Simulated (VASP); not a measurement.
Write the native input for VASP 6.6.1 that does the following.

| Quantity | Value |
| --- | --- |
| Task | single point |
| Functional | r2SCAN |
| Potentials or basis | VASP PAW PBE potentials, release 64 (Zn, S, H) |
| Cutoff | 440 eV |
| k mesh | 4 × 4 × 1 |
| Occupations | methfessel-paxton, width 0.1 eV |
| Spin | no spin polarisation |
| Dipole correction | yes |
| Further INCAR settings | ALGO = Normal; EDIFF = 1e-06; NBANDS = 26 |

System: Zn2HS2, a slab with vacuum.

```
Zn S H
1.0
     3.82120    0.00000    0.00000
     0.00000    3.82120    0.00000
     0.00000    0.00000   23.05300
Zn S H
2 2 1
Direct
  0.00000 0.50000 0.44467
  0.50000 0.00000 0.56188
  0.00000 0.00000 0.38607
  0.50000 0.50000 0.50328
  0.50000 0.00000 0.62780
```

These files were run (other wordings do the same):

POSCAR

```
Zn2HS2
1.0
    3.8212050000      0.0000000000      0.0000000000
    0.0000000000      3.8212050000      0.0000000000
    0.0000000000      0.0000000000     23.0529999517
Zn S H
2 2 1
Direct
    0.0000000000      0.5000000000      0.4446709758
    0.5000000000      1.0000000000      0.5618791471
    0.0000000000      0.0000000000      0.3860668902
    0.5000000000      0.5000000000      0.5032750615
    0.5000000000      1.0000000000      0.6277993044
```

INCAR.step1

```
PREC = Accurate ; ENCUT = 440
ISMEAR = 1 ; SIGMA = 0.1
LREAL = F ; LASPH = T
NELM = 120 ; LDIPOL = T
IDIPOL = 3 ; DIPOL = 0.5 0.5 0.505
NBANDS = 26 ; GGA = PE
ALGO = Normal ; EDIFF = 1E-5
LWAVE = T ; LCHARG = F
GGA_COMPAT = F ; NELMDL = -8
```

INCAR.step2

```
PREC = Accurate ; ENCUT = 440
EDIFF = 1E-6 ; ISMEAR = 1
SIGMA = 0.1 ; LREAL = F
LASPH = T ; NELM = 120
ALGO = Normal ; ISIF = 2
LWAVE = F ; LCHARG = F
LDIPOL = T ; IDIPOL = 3
DIPOL = 0.5 0.5 0.505 ; METAGGA = R2SCAN
LMIXTAU = T ; NBANDS = 26
ISTART = 1 ; GGA_COMPAT = F
```

KPOINTS

```
Automatic mesh
0
Gamma
  4 4 1
```

Potentials or basis: VASP PAW PBE potentials, release 64 (Zn, S, H).

Run with:

```sh
$ cat potpaw_PBE.64/Zn/POTCAR potpaw_PBE.64/S/POTCAR potpaw_PBE.64/H/POTCAR > POTCAR
$ cp INCAR.step1 INCAR
$ mpirun -np 1 vasp_std > vasp.out
$ cp INCAR.step2 INCAR
$ mpirun -np 1 vasp_std > vasp.out
```

It gave:

```
Largest force          : 0.783 eV/Å
Band gap on the k mesh : zero (an odd number of electrons rules out a gap without spin polarisation)
```

Caveat: the k points lie up to 0.41 Å⁻¹ apart, too coarse for converged energies and pressures of a metal; the PAW data sets were made with another functional, which shifts forces and pressure a little; an odd number of electrons without spin polarisation forces a metal; a magnetic or distorted state may lie lower.

Wall time 19 min on 1 thread of Intel Xeon 8259CL, on a shared host, peak memory 0.42 GiB.
